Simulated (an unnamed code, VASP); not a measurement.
# H2Os in VASP and in the unnamed code

The input INCAR:

```
SYSTEM = H2Os
ALGO = Normal
EDIFF = 1E-6
EDIFFG = -0.04
ENCUT = 600
GGA = PE
IBRION = 2
ISIF = 3
ISMEAR = 0
LASPH = .True.
LCHARG = .False.
LREAL = .False.
LWAVE = .False.
NELM = 100
NSW = 90
PREC = Accurate
SIGMA = 0.1
```

KPOINTS

```
k-points
0
Gamma
  8 8 4
  0 0 0
```

Contents of POSCAR:

```
H2Os
1.0
    2.3993187800      0.0000000000      0.0000000000
    0.0000000000      2.3993187800      0.0000000000
    0.0000000000      0.0000000000      4.9503969100
H Os
2 1
Direct
    0.5000000000      0.5000000000      0.2949999900
    0.5000000000      0.5000000000      0.7050000100
    0.0000000000      0.0000000000      0.0000000000
```

Input for the unnamed code:

```yaml
crystal:
  lattice:
    - [2.39931878, 0.0, 0.0]
    - [0.0, 2.39931878, 0.0]
    - [0.0, 0.0, 4.95039691]
  atoms:
    - { symbol: H, position: [0.5, 0.5, 0.29499999] }
    - { symbol: H, position: [0.5, 0.5, 0.70500001] }
    - { symbol: Os, position: [0.0, 0.0, 0.0] }
basis:
  ecutwfc: 420
kpoints:
  mp_grid: { grid: [8, 8, 4] }
hamiltonian:
  xc: pbe
scf:
  occupations: { method: gaussian, width: 0.1 }
  lower_state_search: "off"
output:
  forces: true
  stress: true
  eigenvalues: true
relax:
  adjacent_minimum: "off"
  f_tol: 0.04
  max_steps: 70
  cell: { stress_tol: 0.4 }
```

Change from the starting cell: species swapped into the Ga2Cu type (P4/mmm, No. 123).

Alike in both runs: task relaxation of cell and atoms; functional PBE; k mesh 8 × 8 × 4; occupations gaussian, width 0.1 eV; no spin polarisation.

|  | VASP | unnamed code |
| --- | --- | --- |
| version | VASP 6.6.1 | unnamed code |
| potentials or method | VASP PAW PBE potentials, release 64 (H, Os), cutoff 600 eV | scalar-relativistic, plane waves, PAW |
| valence electrons in the cell | 10 | 18 |

VASP gave:

```
gap on the k mesh at the Fermi level, each at its own relaxed structure (eV) : none
relaxed volume (Å³/atom)                                                     : 7.21
relaxed length of the cell vector where the two differ most in proportion (Å)              : 2.962
```

What did the unnamed code give for the same quantities?

gap on the k mesh at the Fermi level, each at its own relaxed structure (eV): none; relaxed volume (Å³/atom): 10.11; relaxed length of the cell vector where the two differ most in proportion (Å): 4.594.

A gap of «none» marks a metal or a gap that the smearing closes. One of these differences is far larger than is usual between the two programs; its cause wasn't traced. VASP's potentials hold 10 valence electrons a cell and the unnamed code's 18, so a difference there can come from the potentials and not from the codes.

Neither program's run includes spin-orbit coupling. Noted on VASP's run: the volume moved by over 15 %.

Run times:

- unnamed code: 6.6 s of wall time on 1 thread of an Arm Neoverse V2, started by `dft run input.yaml --threads 1 --pin off --max-ram 2560MiB --backend cpu --events-out ev --progress --plain --runs-dir out`.

Each run was timed once on a shared host, so it is rough. The unnamed code's time covers its whole relaxation, of 6 steps. The unnamed code was a development build.
